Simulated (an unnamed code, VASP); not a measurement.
# Na3H in VASP and in the unnamed code

INCAR

```
PREC = Accurate
ENCUT = 600
EDIFF = 1E-7
ISMEAR = 0
SIGMA = 0.1
LREAL = F
LASPH = T
NELM = 60
ALGO = Normal
ISIF = 3
LWAVE = F
LCHARG = F
GGA = PE
IBRION = 2
NSW = 100
EDIFFG = -0.01
```

KPOINTS

```
Automatic mesh
0
Gamma
  12 12 14
```

The input POSCAR:

```
Na3H
1.0
    6.1625434210      0.0000000000      0.0000000000
   -3.0812717105      5.3369191545      0.0000000000
    0.0000000000      0.0000000000      3.5925592273
Na H
3 1
Direct
    0.5000000000      0.0000000000      0.0000000000
    0.0000000000      0.5000000000      0.0000000000
    0.5000000000      0.5000000000      0.0000000000
    0.0000000000      0.0000000000      0.0000000000
```

Input for the unnamed code:

```yaml
crystal:
  lattice:
    - [6.162543421, 0.0, 0.0]
    - [-3.0812717105, 5.3369191545, 0.0]
    - [0.0, 0.0, 3.5925592273]
  atoms:
    - { symbol: Na, position: [0.5, 0.0, 0.0] }
    - { symbol: Na, position: [0.0, 0.5, 0.0] }
    - { symbol: Na, position: [0.5, 0.5, 0.0] }
    - { symbol: H, position: [0.0, 0.0, 0.0] }
basis:
  ecutwfc: 420
kpoints:
  mp_grid: { grid: [12, 12, 14] }
hamiltonian:
  xc: pbe
scf:
  occupations: { method: gaussian, width: 0.1 }
output:
  forces: true
  stress: true
  eigenvalues: true
  write_density: true
  write_potential: true
  elf: true
  volumetric_format: npy
relax:
  adjacent_minimum: "off"
  f_tol: 0.01
  max_steps: 80
  cell: { stress_tol: 0.05 }
```

Alike in both runs: task relaxation of cell and atoms; functional PBE; k mesh 12 × 12 × 14; occupations gaussian, width 0.1 eV; no spin polarisation.

|  | VASP | unnamed code |
| --- | --- | --- |
| version | VASP 6.6.1 | unnamed code |
| potentials or method | VASP PAW PBE potentials, release 64 (Na_pv, H) | scalar-relativistic, plane waves, PAW |
| plane-wave cutoff (eV) | 600 | 420 |
| valence electrons in the cell | 22 | 28 |

VASP gave:

| Property | Result |
| --- | --- |
| gap on the k mesh at the Fermi level, each at its own relaxed structure (eV) | none |
| relaxed volume (Å³/atom) | 29.24 |
| relaxed length of the cell vector where the two differ most in proportion (Å) | 6.242 |

Q: What did the unnamed code give for the same quantities?

A: gap on the k mesh at the Fermi level, each at its own relaxed structure (eV): none; relaxed volume (Å³/atom): 29.21; relaxed length of the cell vector where the two differ most in proportion (Å): 6.237.

A gap of «none» marks a metal or a gap that the smearing closes. VASP's potentials hold 22 valence electrons a cell and the unnamed code's 28, so a difference there can come from the potentials and not from the codes.

Time and hardware:

- unnamed code: 37 s of wall time on 1 thread of an AMD EPYC 9R14 (Zen 4), started by `dft run input.yaml --threads 1 --pin off --max-ram 2560MiB --backend cpu --events-out ev --progress --plain --runs-dir out`.

Each run was timed once on a host shared with other jobs, which can slow it. The unnamed code's time covers its whole relaxation, of 5 steps. The unnamed code was a development build. These times show the scale of the cost.
